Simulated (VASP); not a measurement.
# InCo3Sn2 (P3m1) in VASP: single point with PBEsol

Aim: the single point of InCo3Sn2 with PBEsol.

Program: VASP 6.6.1. These are calculated values, not measurements. Logs are shortened: lines on timing, memory, paths and dates and some standing lists are left out, and cuts for length are marked.

**1. The cell of the first run**

The structure is trigonal, space group P3m1 (No. 156). Conventional cell: a = 5.259 Å, b = 5.259 Å, c = 8.396 Å, α = 90.00°, β = 90.00°, γ = 120.00°. Co (site symmetry m) has 3 In at 2.59 to 2.63 Å and 3 Sn at 2.59 Å and 4 Co at 2.63 Å within 3.4 Å. Within 3.4 Å of Co (site symmetry m) lie 1 In at 2.59 Å and 5 Sn at 2.59 to 2.63 Å and 4 Co at 2.63 Å. Within 3.4 Å of In (site symmetry 3m) lie 6 Co at 2.59 Å and 3 Sn at 3.04 Å. In (site symmetry 3m) has 6 Co at 2.63 Å within 3.5 Å. Within 3.4 Å of Sn (site symmetry 3m) lie 6 Co at 2.59 Å and 3 Sn at 3.04 Å. Sn (site symmetry 3m) has 6 Co at 2.59 Å and 3 In at 3.04 Å within 3.4 Å. Sn (site symmetry 3m) has 6 Co at 2.59 Å and 3 Sn at 3.04 Å within 3.4 Å. Sn (site symmetry 3m) has 6 Co at 2.63 Å within 3.5 Å.

**2. Single point, PBEsol**

Contents of INCAR:

```
SYSTEM = InCo3Sn2
PREC = Accurate
ENCUT = 600
EDIFF = 1E-6
ISMEAR = 0
SIGMA = 0.1
LREAL = .False.
LASPH = .True.
NELM = 120
ALGO = Normal
ISIF = 2
LWAVE = .False.
LCHARG = .False.
GGA = PS
NBANDS = 80
GGA_COMPAT = .False.
```

Contents of KPOINTS:

```
regular mesh
0
Gamma
  6 6 2
  0 0 0
```

Contents of POSCAR:

```
InCo3Sn2
1.0
    2.6296752800     -4.5547311900      0.0000000000
   -5.2593505600      0.0000000000      0.0000000000
    0.0000000000      0.0000000000     -8.3964307200
Co In Sn
6 2 4
Direct
    0.5000000000      0.0000000000      0.5000000000
    0.5000000000      0.0000000000      0.0000000000
    0.5000000000      0.5000000000      0.5000000000
    0.5000000000      0.5000000000      0.0000000000
    0.0000000000      0.5000000000      0.5000000000
    0.0000000000      0.5000000000      0.0000000000
    0.6666666700      0.3333333300      0.2500000000
    0.0000000000      0.0000000000      0.5000000000
    0.6666666700      0.3333333300      0.7500000000
    0.3333333300      0.6666666700      0.2500000000
    0.3333333300      0.6666666700      0.7500000000
    0.0000000000      0.0000000000      0.0000000000
```

Potentials or basis: VASP PAW PBE potentials, release 64 (Co, In_d, Sn_d).

Run with:

```sh
cat potpaw_PBE.64/Co/POTCAR potpaw_PBE.64/In_d/POTCAR potpaw_PBE.64/Sn_d/POTCAR > POTCAR
mpirun -np 1 vasp_std > vasp.out
```

OUTCAR:

```text
SYSTEM = InCo3Sn2
   PREC = Accurate
   ENCUT = 600
   EDIFF = 1E-6
   ISMEAR = 0
   LREAL = .False.
   LASPH = .True.
   NELM = 120
   ISIF = 2
   GGA = PS

 ion  position               nearest neighbor table
   1  0.500  0.000  0.500-   7 2.59   9 2.59  10 2.59  11 2.59   8 2.63   5 2.63   8 2.63   5 2.63
                             3 2.63   3 2.63
   2  0.500  0.000  0.000-   7 2.59   9 2.59  10 2.59  11 2.59   6 2.63  12 2.63  12 2.63   6 2.63
                             4 2.63   4 2.63
   3  0.500  0.500  0.500-   7 2.59   9 2.59  10 2.59  11 2.59   8 2.63   5 2.63   5 2.63   8 2.63
                             1 2.63   1 2.63
   4  0.500  0.500  0.000-   7 2.59   9 2.59  10 2.59  11 2.59   6 2.63  12 2.63   6 2.63  12 2.63
                             2 2.63   2 2.63
   5  0.000  0.500  0.500-   7 2.59   9 2.59  10 2.59  11 2.59   1 2.63   3 2.63   3 2.63   1 2.63
                             8 2.63   8 2.63
   6  0.000  0.500  0.000-   7 2.59   9 2.59  10 2.59  11 2.59   2 2.63   4 2.63   4 2.63   2 2.63
                            12 2.63  12 2.63
   7  0.667  0.333  0.250-   5 2.59   6 2.59   1 2.59   2 2.59   3 2.59   4 2.59  10 3.04  10 3.04
                            10 3.04  12 3.69   8 3.69   8 3.69  12 3.69   8 3.69  12 3.69
   8  0.000  0.000  0.500-   1 2.63   3 2.63   1 2.63   3 2.63   5 2.63   5 2.63  11 3.69   7 3.69
                             9 3.69  10 3.69   7 3.69  10 3.69  11 3.69   9 3.69  10 3.69  11 3.69
   9  0.667  0.333  0.750-   5 2.59   6 2.59   1 2.59   2 2.59   3 2.59   4 2.59  11 3.04  11 3.04
                            11 3.04  12 3.69   8 3.69   8 3.69  12 3.69   8 3.69  12 3.69
  10  0.333  0.667  0.250-   5 2.59   6 2.59   1 2.59   2 2.59   3 2.59   4 2.59   7 3.04   7 3.04
                             7 3.04  12 3.69   8 3.69  12 3.69   8 3.69  12 3.69   8 3.69
  11  0.333  0.667  0.750-   5 2.59   6 2.59   1 2.59   2 2.59   3 2.59   4 2.59   9 3.04   9 3.04
                             9 3.04  12 3.69   8 3.69  12 3.69   8 3.69  12 3.69   8 3.69
  12  0.000  0.000  0.000-   2 2.63   4 2.63   2 2.63   4 2.63   6 2.63   6 2.63  11 3.69   7 3.69
                             9 3.69  10 3.69   7 3.69  10 3.69  11 3.69   9 3.69  10 3.69  11 3.69

  LATTYP: Found a hexagonal cell.
 ALAT       =     5.2593505579
 C/A-ratio  =     1.5964767185

  Lattice vectors:

 A1 = (   2.6296752800,  -4.5547311900,   0.0000000000)
 A2 = (  -5.2593505600,   0.0000000000,   0.0000000000)
 A3 = (   0.0000000000,   0.0000000000,  -8.3964307200)

Analysis of symmetry for initial positions (statically):
=====================================================================
 Subroutine PRICEL returns:
 Original cell was already a primitive cell.

 Routine SETGRP: Setting up the symmetry group for a
 hexagonal supercell.

 Subroutine GETGRP returns: Found  6 space group operations
 (whereof  6 operations were pure point group operations)
 out of a pool of 24 trial point group operations.
[... 142 lines left out ...]
   IMIX   =      4    mixing-type and parameters
     AMIX     =   0.40;   BMIX     =  1.00
     AMIX_MAG =   1.60;   BMIX_MAG =  1.00
  volume/ion in A,a.u.               =      16.76       113.11
  Fermi-wavevector in a.u.,A,eV,Ry     =   1.436894  2.715335 28.091448  2.064663
  Thomas-Fermi vector in A             =   2.556031
   LORBIT       =      0    0 simple, 1 ext, 2 COOP (PROOUT), +10 PAW based schemes
   GGA     = PS    functional components
   LHFCALC =     F    Hartree Fock is set to
   AEXX    =    0.0000 exact exchange contribution
   IVDW    =     0    specifies the selected vdW correction
   LEPSILON=     F    determine dielectric tensor
   LRPA    =     F    only Hartree local field effects (RPA)
 non-spin polarized calculation
 Gauss-broadening in eV      SIGMA  =   0.10
  energy-cutoff  :      600.00
  volume of cell :      201.14
 maximum number of plane-waves:      6741
   NGX = 21   NGY = 21   NGZ = 33

 number of electron     136.0000048 magnetization

 Free energy of the ion-electron system (eV)
  ---------------------------------------------------
  ext. energy  EPLUGINS =         0.00000000
  ---------------------------------------------------
  free energy    TOTEN  =       -70.61564105 eV

  energy without entropy =      -70.55310701  energy(sigma->0) =      -70.58437403

 E-fermi :   9.4590     XC(G=0): -11.9164

 val. band max:        9.4383368514   @ k =   0.3333   0.3333   0.0000
 cond. band min:       9.4596202646   @ k =   0.1667   0.1667   0.0000
 fundamental gap:      0.0212834133
 Fermi energy:         9.4589820135

 k-point     1 :       0.0000    0.0000    0.0000
  band No.  band energies     occupation
      1     -11.8748      2.00000
      2     -11.7733      2.00000
      3     -11.7733      2.00000
      4     -11.7269      2.00000
      5     -11.7269      2.00000
      6     -11.6505      2.00000
[... 1151 lines left out ...]
     79      15.0963      0.00000
     80      15.1203      0.00000

------------------------ aborting loop because EDIFF is reached ----------------------------------------

  FORCE on cell =-STRESS in cart. coord.  units (eV):
  Direction    XX          YY          ZZ          XY          YZ          ZX
  --------------------------------------------------------------------------------------
  -------------------------------------------------------------------------------------
  Total       -3.2335295     -3.2335295     -3.1870170      0.0000000     -0.0000000      0.0000000
  in kB      -25.7571514    -25.7571514    -25.3866489      0.0000000     -0.0000000      0.0000000
  external PRESSURE =     -25.6336506 kB  Pullay stress =       0.0000000 kB

 VOLUME and BASIS-vectors are now :
 -----------------------------------------------------------------------------
  energy-cutoff  :      600.00
  volume of cell :      201.14
      direct lattice vectors                 reciprocal lattice vectors
     2.629675280 -4.554731190  0.000000000     0.000000000 -0.219551925  0.000000000
    -5.259350560  0.000000000  0.000000000    -0.190137544 -0.109775962  0.000000000
     0.000000000  0.000000000 -8.396430720     0.000000000  0.000000000 -0.119098226

 POSITION                                       TOTAL-FORCE (eV/Angst)
 -----------------------------------------------------------------------------------
      1.31484     -2.27737     -4.19822         0.042905      0.024771     -0.245758
      1.31484     -2.27737      0.00000         0.056145      0.032415      0.246276
     -1.31484     -2.27737     -4.19822        -0.042905      0.024771     -0.245758
     -1.31484     -2.27737      0.00000        -0.056145      0.032415      0.246276
     -2.62968      0.00000     -4.19822         0.000000     -0.049542     -0.245758
     -2.62968      0.00000      0.00000         0.000000     -0.064830      0.246276
      0.00000     -3.03649     -2.09911         0.000000     -0.000000     -0.121798
      0.00000      0.00000     -4.19822         0.000000     -0.000000      0.083725
      0.00000     -3.03649     -6.29732         0.000000     -0.000000      0.174657
     -2.62968     -1.51824     -2.09911         0.000000     -0.000000     -0.177473
     -2.62968     -1.51824     -6.29732         0.000000     -0.000000      0.156602
      0.00000      0.00000      0.00000         0.000000     -0.000000     -0.117268
 -----------------------------------------------------------------------------------
    total drift:                                0.000003     -0.000002     -0.000063

  FREE ENERGIE OF THE ION-ELECTRON SYSTEM (eV)
  ---------------------------------------------------
  free  energy   TOTEN  =       -70.6156410461 eV

  energy  without entropy=      -70.5531070059  energy(sigma->0) =      -70.58437403
```

OSZICAR:

```text
N       E                     dE             d eps       ncg     rms          rms(c)
DAV:   1     0.167125770476E+04    0.16713E+04   -0.65312E+04  2256   0.290E+03
DAV:   2     0.266880672766E+03   -0.14044E+04   -0.13695E+04  2240   0.793E+02
DAV:   3    -0.488701017310E+02   -0.31575E+03   -0.30367E+03  2240   0.317E+02
DAV:   4    -0.761080467973E+02   -0.27238E+02   -0.26651E+02  2608   0.988E+01
DAV:   5    -0.770322261221E+02   -0.92418E+00   -0.92017E+00  2808   0.188E+01    0.237E+01
DAV:   6    -0.829252843676E+02   -0.58931E+01   -0.10078E+02  2816   0.696E+01    0.289E+01
DAV:   7    -0.717176427258E+02    0.11208E+02   -0.57426E+01  2600   0.642E+01    0.146E+01
DAV:   8    -0.745336547716E+02   -0.28160E+01   -0.22555E+01  3152   0.398E+01    0.264E+01
DAV:   9    -0.707138537395E+02    0.38198E+01   -0.21958E+01  2912   0.243E+01    0.319E+00
DAV:  10    -0.706338134502E+02    0.80040E-01   -0.94788E-01  2456   0.593E+00    0.192E+00
DAV:  11    -0.706301935086E+02    0.36199E-02   -0.54673E-02  2720   0.177E+00    0.130E+00
DAV:  12    -0.706160613542E+02    0.14132E-01   -0.35031E-02  2688   0.128E+00    0.328E-01
DAV:  13    -0.706156606064E+02    0.40075E-03   -0.74712E-03  2760   0.609E-01    0.127E-01
DAV:  14    -0.706156665592E+02   -0.59528E-05   -0.56482E-04  3064   0.180E-01    0.924E-02
DAV:  15    -0.706156685758E+02   -0.20166E-05   -0.15147E-04  2672   0.103E-01    0.797E-02
DAV:  16    -0.706156422152E+02    0.26361E-04   -0.95101E-05  2824   0.793E-02    0.195E-02
DAV:  17    -0.706156409636E+02    0.12516E-05   -0.15202E-05  2296   0.248E-02    0.166E-02
DAV:  18    -0.706156410461E+02   -0.82555E-07   -0.12682E-06  1400   0.101E-02
   1 F= -.70615641E+02 E0= -.70584374E+02  d E =-.625340E-01
```

Wall time 9.2 min (1 thread of Oxide Virtual Turin-like, shared host); peak memory 0.44 GiB.

What came out:

```
Free energy            : -70.6156 eV
Pressure               : -2.6 GPa
Largest force          : 0.255 eV/Å
Band gap on the k mesh : zero (bands 68 and 69 overlap by 0.40 eV)
```

Forces in eV/Å, atoms in the order of the input:
```
Co   0.043  0.025 -0.246
Co   0.056  0.032  0.246
Co  -0.043  0.025 -0.246
Co  -0.056  0.032  0.246
Co   0.000 -0.050 -0.246
Co   0.000 -0.065  0.246
In   0.000  0.000 -0.122
In   0.000  0.000  0.084
Sn   0.000  0.000  0.175
Sn   0.000  0.000 -0.177
Sn   0.000  0.000  0.157
Sn   0.000  0.000 -0.117
```

Levels at points of the mesh, in eV from the Fermi level:
```
           k point  band 65  band 66  band 67  band 68  band 69  band 70  band 71  band 72
(0.00, 0.00, 0.00)    -0.36    -0.29    -0.27    -0.27    -0.24    -0.24     0.55     0.59
(0.50, 0.00, 0.00)    -0.36    -0.31    -0.28    -0.19     0.15     0.82     0.85     1.37
(0.00, 0.00, 0.50)    -0.29    -0.29    -0.25    -0.25     0.55     0.60     0.71     0.71
(0.50, 0.00, 0.50)    -0.30    -0.25    -0.21    -0.06     0.25     0.32     0.61     0.71
```

Caveat: the k points lie up to 0.37 Å⁻¹ apart; the PAW data sets were made with another functional, which shifts forces and pressure a little; spin-orbit coupling is left out, which moves the levels of the heavy elements; the run has no spin polarisation. Spin polarisation is off, so any magnetic state and its effect on volume and gap are missing.

The gap in the log of VASP goes by the Fermi energy; the results here count the filled bands.